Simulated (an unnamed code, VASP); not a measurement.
## Tl: VASP beside the unnamed code

File INCAR:

```
PREC     = Accurate       # precision mode
ENCUT    = 520            # plane-wave cutoff, eV
EDIFF    = 1E-6           # SCF threshold, eV
ISMEAR   = -1             # smearing method
SIGMA    = 0.05           # smearing width, eV
LREAL    = False          # projectors in reciprocal space
LASPH    = True           # aspherical terms in the spheres
NELM     = 150            # most SCF steps
ALGO     = Normal         # electronic algorithm
ISIF     = 2              # what is computed and relaxed
LWAVE    = False          # write WAVECAR
LCHARG   = False          # write CHGCAR
MAGMOM   = 0 0 0 0 0 0    # initial moments
LORBIT   = 11             # projections on sites
LSORBIT  = True           # spin-orbit coupling
GGA_COMPAT= False        
LORBMOM  = True         
GGA      = PE             # functional
NBANDS   = 38             # bands
```

File KPOINTS:

```
regular mesh
0
Gamma
  11 11 6
```

The input POSCAR:

```
Tl
1.0
    3.4559983565      0.0000000000      0.0000000000
   -1.7279991783      2.9929823722      0.0000000000
    0.0000000000      0.0000000000      5.5250000000
Tl
2
Direct
    0.3333333333      0.6666666667      0.2500000000
    0.6666666667      0.3333333333      0.7500000000
```

Input for the unnamed code:

```yaml
crystal:
  lattice:
    - [3.4559983565, 0.0, 0.0]
    - [-1.7279991783, 2.9929823722, 0.0]
    - [0.0, 0.0, 5.525]
  atoms:
    - { symbol: Tl, position: [0.3333333333, 0.6666666667, 0.25] }
    - { symbol: Tl, position: [0.6666666667, 0.3333333333, 0.75] }
kpoints:
  mp_grid: { grid: [11, 11, 6] }
  band_path:
    path:
      - [0.0, 0.0, 0.0]
      - [0.5, 0.0, 0.0]
      - [0.3333333333, 0.3333333333, 0.0]
      - [0.0, 0.0, 0.0]
      - [0.0, 0.0, 0.5]
      - [0.5, 0.0, 0.5]
      - [0.3333333333, 0.3333333333, 0.5]
      - [0.0, 0.0, 0.5]
      - [0.5, 0.0, 0.5]
    npoints: 5
scf:
  occupations: { method: fermi_dirac, width: 0.05 }
hamiltonian:
  xc: pbe
  pseudopotentials: { kind: all_electron, lapw: { basis_error: 0.0005 } }
output:
  forces: true
  stress: true
  eigenvalues: true
magnetization:
  noncollinear: true
  spin_orbit: true
```

Alike in both runs: task single point; functional PBE; k mesh 11 × 11 × 6; occupations fermi-dirac, width 0.05 eV; non-collinear spin, spin-orbit coupling.

|  | VASP | unnamed code |
| --- | --- | --- |
| version | VASP 6.6.1 | unnamed code |
| potentials or method | VASP PAW PBE potentials, release 64 (Tl_d), cutoff 520 eV | all-electron LAPW |

|  | VASP | unnamed code | unnamed code less VASP |
| --- | --- | --- | --- |
| pressure (GPa) | 2.8 | 2.6 | -0.12 |
| traceless stress, the component that is largest in VASP (GPa) | 0.14 | 0.15 | +0.012 |

The unnamed code ran all-electron here, and VASP with PAW potentials.

How long it took:

- unnamed code: 6.1 min of wall time on 1 thread of an Arm Neoverse V1, started by `dft run input.yaml --threads 1 --pin off --max-ram 2048MiB --backend cpu --events-out ev --progress --plain --runs-dir out`.

Each run was timed once on a shared host, so it is rough. A time includes anything else that the run computed. The unnamed code was a development build.
